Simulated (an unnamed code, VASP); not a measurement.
# GaPH2: VASP beside the unnamed code

```
CELL_PARAMETERS angstrom
3.64500 0.00000 0.00000
-1.82250 3.15666 0.00000
0.00000 0.00000 32.00000
ATOMIC_POSITIONS crystal
Ga 0.33333 0.66667 0.51182
P 0.66667 0.33333 0.48864
H 0.33333 0.66667 0.55793
H 0.66667 0.33333 0.44652
```

Alike in both runs: task single point; functional PBE; dispersion D3(BJ); k mesh 9 × 9 × 1; occupations gaussian, width 0.02 eV; no spin polarisation.

|  | VASP | unnamed code |
| --- | --- | --- |
| version | VASP 6.6.1 | unnamed code |
| potentials or method | VASP PAW PBE potentials, release 64 (Ga_d, P, H), cutoff 400 eV | scalar-relativistic, plane waves, PAW |
| valence electrons in the cell | 20 | 20 |

VASP gave:

* gap on the k mesh at the Fermi level (eV): 3.05
* least direct gap on the mesh (eV): 3.05
* rms of the force components (eV/Å): 0.650

Problem. What did the unnamed code give for the same quantities?

Solution. gap on the k mesh at the Fermi level (eV): 3.05; least direct gap on the mesh (eV): 3.05; rms of the force components (eV/Å): 0.662.

Atom by atom the forces differ by 0.016 eV/Å (rms over components).

How long it took:

- unnamed code: 6 s of wall time on 1 thread of an Arm Neoverse V2, started by `dft run input.yaml --threads 1 --pin off --max-ram 3072MiB --backend cpu --events-out ev --progress --plain --runs-dir out`.

Each run was timed once on a shared host, so it is rough. A time includes anything else that the run computed. The unnamed code was a development build. These times show the scale of the cost.
